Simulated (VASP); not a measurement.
A run of VASP 6.6.1:

Contents of INCAR:

```
SYSTEM = HPtSe2
PREC = Accurate
ENCUT = 400
EDIFF = 1E-6
ISMEAR = 0
SIGMA = 0.1
LREAL = .FALSE.
LASPH = .TRUE.
NELM = 200
ALGO = Normal
ISIF = 2
LWAVE = .FALSE.
LCHARG = .TRUE.
ISPIN = 2
MAGMOM = 0 0 0 1
LORBIT = 11
LMAXMIX = 4
LDIPOL = .TRUE.
IDIPOL = 3
DIPOL = 0.5 0.5 0.340
GGA = PE
IVDW = 12
LELF = .TRUE.
LVHAR = .TRUE.
LVACPOTAV = .TRUE.
NBANDS = 24
GGA_COMPAT = .FALSE.
NELMDL = -8
```

Contents of KPOINTS:

```
Automatic mesh
0
G
  9 9 1
  0 0 0
```

The input POSCAR:

```
HPtSe2
1.0
    3.5659183671      0.0000000000      0.0000000000
   -1.7829591835      3.0881758937      0.0000000000
    0.0000000000      0.0000000000     18.5146310503
Pt Se H
1 2 1
Direct
    0.0000000000      0.0000000000      0.2974574816
    0.3575795568      0.7841078012      0.3894783920
    0.3333333333      0.6666666667      0.2160453530
    0.3333333333      1.0000000000      0.4584224780
```

Potentials or basis: VASP PAW PBE potentials, release 64 (Pt, Se, H).

Launch:

```sh
$ cat potpaw_PBE.64/Pt/POTCAR potpaw_PBE.64/Se/POTCAR potpaw_PBE.64/H/POTCAR > POTCAR
$ mpirun -np 1 vasp_std > vasp.out
```

Hardware: 1 thread of Oxide Virtual Turin-like Processor, on a shared host.

Problem. How long does it take, and how much memory?

Solution. It took 10 min on 1 thread of Oxide Virtual Turin-like Processor (shared host), peak memory 0.42 GiB. Counts: scf iterations 35, k points 41.
